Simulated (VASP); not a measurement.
# TiCl2F (P6/mmm) in VASP: single point with PBE

Aim: the single point of TiCl2F with PBE.

Program: VASP 6.6.1. These are calculated values, not measurements. Logs are shortened: lines on timing, memory, paths and dates and some standing lists are left out, and cuts for length are marked.

## Step 1: The cell of the first run

The structure is hexagonal, space group P6/mmm (No. 191). The conventional cell has a = 5.892 Å, b = 5.892 Å, c = 8.826 Å, α = 90.00°, β = 90.00°, γ = 120.00°. Ti (site symmetry -6m2) has 2 Cl at 2.17 Å within 2.9 Å. Within 2.9 Å of Cl (site symmetry 3m) lie 1 Ti at 2.17 Å and 1 F at 2.24 Å. Within 3.0 Å of F (site symmetry -6m2) lie 2 Cl at 2.24 Å.

The cell was generated, and may not be a known phase.

## Step 2: Single point, PBE, collinear spin

File INCAR:

```
PREC = Accurate ; ENCUT = 600
EDIFF = 1E-6 ; ISMEAR = 0
SIGMA = 0.15 ; LREAL = F
LASPH = T ; NELM = 200
ALGO = Normal ; ISIF = 2
LWAVE = F ; LCHARG = T
ISPIN = 2 ; MAGMOM = 1 1 0 0 0 0 0 0
LORBIT = 11 ; LMAXMIX = 4
GGA = PE ; LELF = T
LVHAR = T ; NBANDS = 47
GGA_COMPAT = F
```

File KPOINTS:

```
Automatic mesh
0
Gamma
  3 3 2
```

File POSCAR:

```
TiCl2F
1.0
    5.8924080886      0.0000000000      0.0000000000
   -2.9462040443      5.1029750942      0.0000000000
    0.0000000000      0.0000000000      8.8256473442
Ti Cl F
2 4 2
Direct
    0.3333333333      0.6666666667      0.0000000000
    0.6666666667      0.3333333333      0.0000000000
    0.3333333333      0.6666666667      0.7541209209
    0.3333333333      0.6666666667      0.2458790791
    0.6666666667      0.3333333333      0.2458790791
    0.6666666667      0.3333333333      0.7541209209
    0.3333333333      0.6666666667      0.5000000000
    0.6666666667      0.3333333333      0.5000000000
```

Potentials or basis: VASP PAW PBE potentials, release 64 (Ti_sv, Cl, F).

Started as:

```bash
$ cat potpaw_PBE.64/Ti_sv/POTCAR potpaw_PBE.64/Cl/POTCAR potpaw_PBE.64/F/POTCAR > POTCAR
$ mpirun -np 1 vasp_std > vasp.out
```

OUTCAR:

```text
PREC = Accurate
   ENCUT = 600
   EDIFF = 1E-6
   ISMEAR = 0
   LREAL = F
   LASPH = T
   NELM = 200
   ISIF = 2
   ISPIN = 2
   LORBIT = 11
   GGA = PE

 ion  position               nearest neighbor table
   1  0.333  0.667  0.000-   3 2.17   4 2.17
   2  0.667  0.333  0.000-   5 2.17   6 2.17
   3  0.333  0.667  0.754-   1 2.17   7 2.24
   4  0.333  0.667  0.246-   1 2.17   7 2.24
   5  0.667  0.333  0.246-   2 2.17   8 2.24
   6  0.667  0.333  0.754-   2 2.17   8 2.24
   7  0.333  0.667  0.500-   3 2.24   4 2.24
   8  0.667  0.333  0.500-   5 2.24   6 2.24

  LATTYP: Found a hexagonal cell.
 ALAT       =     5.8924080886
 C/A-ratio  =     1.4977997470

  Lattice vectors:

 A1 = (   5.8924080886,   0.0000000000,   0.0000000000)
 A2 = (  -2.9462040443,   5.1029750942,   0.0000000000)
 A3 = (   0.0000000000,   0.0000000000,   8.8256473442)

Analysis of symmetry for initial positions (statically):
=====================================================================
 Subroutine PRICEL returns:
 Original cell was already a primitive cell.

 Routine SETGRP: Setting up the symmetry group for a
 hexagonal supercell.

 Subroutine GETGRP returns: Found 24 space group operations
 (whereof 24 operations were pure point group operations)
 out of a pool of 24 trial point group operations.

The static configuration has the point symmetry D_6h.

Analysis of symmetry for dynamics (positions and initial velocities):
=====================================================================
 Subroutine PRICEL returns:
 Original cell was already a primitive cell.

 Routine SETGRP: Setting up the symmetry group for a
 hexagonal supercell.

 Subroutine GETGRP returns: Found 24 space group operations
 (whereof 24 operations were pure point group operations)
 out of a pool of 24 trial point group operations.

The dynamic configuration has the point symmetry D_6h.

Analysis of structural, dynamic, and magnetic symmetry:
=====================================================================
 Subroutine PRICEL returns:
 Original cell was already a primitive cell.

 Routine SETGRP: Setting up the symmetry group for a
 hexagonal supercell.

 Subroutine GETGRP returns: Found 24 space group operations
 (whereof 24 operations were pure point group operations)
 out of a pool of 24 trial point group operations.

The overall configuration has the point symmetry D_6h.

 Subroutine INISYM returns: Found 24 space group operations
 (whereof 24 operations are pure point group operations),
 and found     1 'primitive' translations

----------------------------------------------------------------------------------------

                                     Primitive cell

  volume of cell :     265.3767

  direct lattice vectors                    reciprocal lattice vectors
     5.892408089  0.000000000  0.000000000     0.169709902  0.097982058  0.000000000
    -2.946204044  5.102975094  0.000000000     0.000000000  0.195964115  0.000000000
     0.000000000  0.000000000  8.825647344     0.000000000  0.000000000  0.113306136

  length of vectors
     5.892408089  5.892408089  8.825647344     0.195964115  0.195964115  0.113306136

  position of ions in fractional coordinates (direct lattice)
     0.333333333  0.666666667  0.000000000
     0.666666667  0.333333333  0.000000000
     0.333333333  0.666666667  0.754120921
     0.333333333  0.666666667  0.245879079
     0.666666667  0.333333333  0.245879079
     0.666666667  0.333333333  0.754120921
     0.333333333  0.666666667  0.500000000
     0.666666667  0.333333333  0.500000000

  ion indices of the primitive-cell ions
   primitive index   ion index
                 1           1
                 2           2
                 3           3
                 4           4
                 5           5
                 6           6
                 7           7
                 8           8

----------------------------------------------------------------------------------------

 KPOINTS: Automatic mesh

Automatic generation of k-mesh.
 Grid dimensions read from file:
 generate k-points for:    3    3    2

 Generating k-lattice:

  Cartesian coordinates                     Fractional coordinates (reciprocal lattice)
     0.056569967  0.032660686  0.000000000     0.333333333  0.000000000  0.000000000
     0.000000000  0.065321372  0.000000000     0.000000000  0.333333333  0.000000000
     0.000000000  0.000000000  0.056653068     0.000000000  0.000000000  0.500000000

  Length of vectors
     0.065321372  0.065321372  0.056653068

  Shift w.r.t. Gamma in fractional coordinates (k-lattice)
     0.000000000  0.000000000  0.000000000

 Subroutine IBZKPT returns following result:
 ===========================================

 Found      6 irreducible k-points:

 Following reciprocal coordinates:
            Coordinates               Weight
  0.000000  0.000000  0.000000      1.000000
  0.333333  0.000000  0.000000      6.000000
  0.333333  0.333333  0.000000      2.000000
  0.000000  0.000000  0.500000      1.000000
  0.333333  0.000000  0.500000      6.000000
  0.333333  0.333333  0.500000      2.000000
   k-points           NKPTS =      6   k-points in BZ     NKDIM =      6   number of bands    NBANDS=     47
   number of dos      NEDOS =    301   number of ions     NIONS =      8
   total plane-waves  NPLWV = 165888
   dimension x,y,z NGX =    48 NGY =   48 NGZ =   72
   dimension x,y,z NGXF=    96 NGYF=   96 NGZF=  144
   ions per type =               2   4   2
   NGX,Y,Z   is equivalent  to a cutoff of  13.54, 13.54, 13.56 a.u.
   NGXF,Y,Z  is equivalent  to a cutoff of  27.09, 27.09, 27.12 a.u.
 SYSTEM =  unknown system
   PREC   = accura    normal or accurate (medium, high low for compatibility)
   ISTART =      0    job   : 0-new  1-cont  2-samecut
   ICHARG =      2    charge: 1-file 2-atom 10-const
   ISPIN  =      2    spin polarized calculation?
   LNONCOLLINEAR =      F non collinear calculations
   LSORBIT =      F    spin-orbit coupling
   LASPH  =      T    aspherical Exc in radial PAW
   ENCUT  =  600.0 eV  44.10 Ry    6.64 a.u.  11.77 11.77 17.63*2*pi/ulx,y,z
   NELM   =    200;   NELMIN=  2; NELMDL= -5     # of ELM steps
   EDIFF  = 0.1E-05   stopping-criterion for ELM
   LREAL  =      F    real-space projection
   EDIFFG = 0.1E-04   stopping-criterion for IOM
   NSW    =      0    number of steps for IOM
   IBRION =     -1    ionic relax: 0-MD 1-quasi-New 2-CG
   NFREE  =      0    steps in history (QN), initial steepest desc. (CG)
   ISIF   =      2    stress and relaxation
   ISYM   =      2    0-nonsym 1-usesym 2-fastsym
   POTIM  = 0.5000    time-step for ionic-motion
   TEBEG  =    0.0;   TEEND  =   0.0 temperature during run
   PSTRESS=    0.0 pullay stress
   NELECT =      66.0000    total number of electrons
   NUPDOWN=      -1.0000    fix difference up-down
   EMIN   =  10.00;   EMAX   =-10.00  energy-range for DOS
   EFERMI =   0.00;   METHOD = LEGACY
   ISMEAR =     0;   SIGMA  =   0.15  broadening in eV -4-tet -1-fermi 0-gaus
   EFERMI_NEDOS =   21; number of points for ismear=-14 and -15
   IALGO  =     38    algorithm
   IMIX   =      4    mixing-type and parameters
     AMIX     =   0.40;   BMIX     =  1.00
     AMIX_MAG =   1.60;   BMIX_MAG =  1.00
  volume/ion in A,a.u.               =      33.17       223.86
  Fermi-wavevector in a.u.,A,eV,Ry     =   1.029521  1.945513 14.420998  1.059913
  Thomas-Fermi vector in A             =   2.163573
   LORBIT       =     11    0 simple, 1 ext, 2 COOP (PROOUT), +10 PAW based schemes
   GGA     = PE    functional components
   LHFCALC =     F    Hartree Fock is set to
   AEXX    =    0.0000 exact exchange contribution
   IVDW    =     0    specifies the selected vdW correction
   LEPSILON=     F    determine dielectric tensor
   LRPA    =     F    only Hartree local field effects (RPA)
 spin polarized calculation
 Gauss-broadening in eV      SIGMA  =   0.15
  energy-cutoff  :      600.00
  volume of cell :      265.38
 maximum number of plane-waves:      8892
 NGX is ok and might be reduce to    48
   NGX = 23   NGY = 23   NGZ = 35

 number of electron      65.9999996 magnetization       2.2103404

 Free energy of the ion-electron system (eV)
  ---------------------------------------------------
  ext. energy  EPLUGINS =         0.00000000
  ---------------------------------------------------
  free energy    TOTEN  =       -29.74385045 eV

  energy without entropy =      -29.67517663  energy(sigma->0) =      -29.70951354

 E-fermi :  -1.0527     XC(G=0):  -6.6571

 val. band max:       -1.0651670342   @ k =   0.0000   0.0000   0.0000
 cond. band min:      -1.0502878371   @ k =   0.0000   0.0000   0.0000
 fundamental gap:      0.0148791971
 Fermi energy:        -1.0527204635

 spin component 1

 k-point     1 :       0.0000    0.0000    0.0000
  band No.  band energies     occupation
      1     -58.8287      1.00000
      2     -58.8208      1.00000
      3     -35.2236      1.00000
      4     -35.2236      1.00000
      5     -35.1768      1.00000
      6     -35.1768      1.00000
[... 37 lines left out ...]
     44       3.6002      0.00000
     45       3.8701      0.00000

 k-point     2 :       0.3333    0.0000    0.0000
  band No.  band energies     occupation
      1     -58.8270      1.00000
      2     -58.8224      1.00000
      3     -35.2259      1.00000
      4     -35.2152      1.00000
      5     -35.1852      1.00000
      6     -35.1745      1.00000
[... 184 lines left out ...]
 k-point     6 :       0.3333    0.3333    0.5000
  band No.  band energies     occupation
      1     -58.8247      1.00000
      2     -58.8247      1.00000
      3     -35.2281      1.00000
      4     -35.2002      1.00000
      5     -35.2002      1.00000
      6     -35.1723      1.00000
[... 37 lines left out ...]
     44       4.4631      0.00000
     45       4.4631      0.00000
 Fermi energy:        -1.0527204635

 spin component 2

 k-point     1 :       0.0000    0.0000    0.0000
  band No.  band energies     occupation
      1     -58.0112      1.00000
      2     -58.0037      1.00000
      3     -34.5244      1.00000
      4     -34.5141      1.00000
      5     -34.1965      1.00000
      6     -34.1965      1.00000
[... 37 lines left out ...]
     44       4.3627      0.00000
     45       4.3627      0.00000

 k-point     2 :       0.3333    0.0000    0.0000
  band No.  band energies     occupation
      1     -58.0096      1.00000
      2     -58.0052      1.00000
      3     -34.5222      1.00000
      4     -34.5163      1.00000
      5     -34.1988      1.00000
      6     -34.1885      1.00000
[... 184 lines left out ...]
 k-point     6 :       0.3333    0.3333    0.5000
  band No.  band energies     occupation
      1     -58.0074      1.00000
      2     -58.0074      1.00000
      3     -34.5192      1.00000
      4     -34.5192      1.00000
      5     -34.2010      1.00000
      6     -34.1740      1.00000
[... 37 lines left out ...]
     44       4.9722      0.00000
     45       4.9722      0.00000
 [bands above 45 left out]

------------------------ aborting loop because EDIFF is reached ----------------------------------------

  FORCE on cell =-STRESS in cart. coord.  units (eV):
  Direction    XX          YY          ZZ          XY          YZ          ZX
  --------------------------------------------------------------------------------------
  -------------------------------------------------------------------------------------
  Total        0.6167055      0.6167055      0.4221268      0.0000000     -0.0000000      0.0000000
  in kB        3.7232791      3.7232791      2.5485354      0.0000000     -0.0000000      0.0000000
  external PRESSURE =       3.3316979 kB  Pullay stress =       0.0000000 kB

 VOLUME and BASIS-vectors are now :
 -----------------------------------------------------------------------------
  energy-cutoff  :      600.00
  volume of cell :      265.38
      direct lattice vectors                 reciprocal lattice vectors
     5.892408089  0.000000000  0.000000000     0.169709902  0.097982058  0.000000000
    -2.946204044  5.102975094  0.000000000     0.000000000  0.195964115  0.000000000
     0.000000000  0.000000000  8.825647344     0.000000000  0.000000000  0.113306136

 POSITION                                       TOTAL-FORCE (eV/Angst)
 -----------------------------------------------------------------------------------
     -0.00000      3.40198      0.00000         0.000000      0.000000     -0.000000
      2.94620      1.70099      0.00000        -0.000000      0.000000     -0.000000
     -0.00000      3.40198      6.65561         0.000000     -0.000000     -0.010181
     -0.00000      3.40198      2.17004         0.000000      0.000000      0.010181
      2.94620      1.70099      2.17004        -0.000000      0.000000      0.010181
      2.94620      1.70099      6.65561        -0.000000      0.000000     -0.010181
     -0.00000      3.40198      4.41282         0.000000     -0.000000     -0.000000
      2.94620      1.70099      4.41282        -0.000000      0.000000     -0.000000
 -----------------------------------------------------------------------------------
    total drift:                               -0.000000      0.000000      0.000000

  FREE ENERGIE OF THE ION-ELECTRON SYSTEM (eV)
  ---------------------------------------------------
  free  energy   TOTEN  =       -29.7438504506 eV

  energy  without entropy=      -29.6751766342  energy(sigma->0) =      -29.70951354

 total charge

# of ion       s       p       d       tot
------------------------------------------
    1        2.207   6.093   1.897  10.197
    2        2.207   6.093   1.897  10.197
    3        1.627   3.420   0.000   5.047
    4        1.627   3.420   0.000   5.047
    5        1.627   3.420   0.000   5.047
    6        1.627   3.420   0.000   5.047
    7        1.754   4.167   0.000   5.921
    8        1.754   4.167   0.000   5.921
--------------------------------------------------
tot         14.430  34.199   3.795  52.424

 magnetization (x)

# of ion       s       p       d       tot
------------------------------------------
    1        0.023   0.011   0.811   0.845
    2        0.023   0.011   0.811   0.845
    3       -0.000  -0.029   0.000  -0.029
    4       -0.000  -0.029   0.000  -0.029
    5       -0.000  -0.029   0.000  -0.029
    6       -0.000  -0.029   0.000  -0.029
    7       -0.000  -0.001   0.000  -0.002
    8       -0.000  -0.001   0.000  -0.002
--------------------------------------------------
tot          0.044  -0.095   1.621   1.571
```

Wall time 6.5 min (1 thread of Oxide Virtual Turin-like, shared host); peak memory 0.57 GiB.

Results:

```
Free energy                                           : -29.7439 eV
Pressure                                              : 0.3 GPa
Largest force                                         : 0.010 eV/Å
Net moment                                            : 2.21 μB per cell
Site moments                                          : Ti +0.84; Cl -0.03; F -0.00 μB
Valence electrons inside the program's atomic spheres : Ti 10.20; Cl 5.05; F 5.92
```

Forces on the atoms (eV/Å):
```
Ti   0.000  0.000  0.000
Ti   0.000  0.000  0.000
Cl   0.000  0.000 -0.010
Cl   0.000  0.000  0.010
Cl   0.000  0.000  0.010
Cl   0.000  0.000 -0.010
F    0.000  0.000  0.000
F    0.000  0.000  0.000
```

Stress tensor (GPa, compression positive):
```
0.37 0.00 0.00
0.00 0.37 0.00
0.00 0.00 0.25
```

Levels at points of the mesh, in eV from the Fermi level:
Spin up:
| k point | band 31 | band 32 | band 33 | band 34 | band 35 | band 36 | band 37 | band 38 |
| --- | --- | --- | --- | --- | --- | --- | --- | --- |
| (0.00, 0.00, 0.00) | -0.96 | -0.01 | -0.01 | 0.00 | 0.23 | 0.25 | 0.25 | 1.20 |
| (0.00, 0.00, 0.50) | -1.08 | -0.94 | -0.86 | -0.03 | -0.03 | 0.24 | 0.24 | 1.29 |
Spin down:
| k point | band 27 | band 28 | band 29 | band 30 | band 31 | band 32 | band 33 | band 34 | band 35 | band 36 |
| --- | --- | --- | --- | --- | --- | --- | --- | --- | --- | --- |
| (0.00, 0.00, 0.00) | -1.34 | -1.34 | -0.97 | -0.97 | -0.78 | 0.02 | 0.24 | 1.15 | 1.15 | 1.26 |
| (0.00, 0.00, 0.50) | -1.41 | -1.41 | -1.07 | -1.07 | -0.86 | -0.78 | -0.76 | 1.14 | 1.14 | 1.26 |

Caveat: the k points lie up to 0.41 Å⁻¹ apart; semilocal functionals often make such compounds metallic where correlation or magnetic order opens a gap, which also shifts bond lengths.
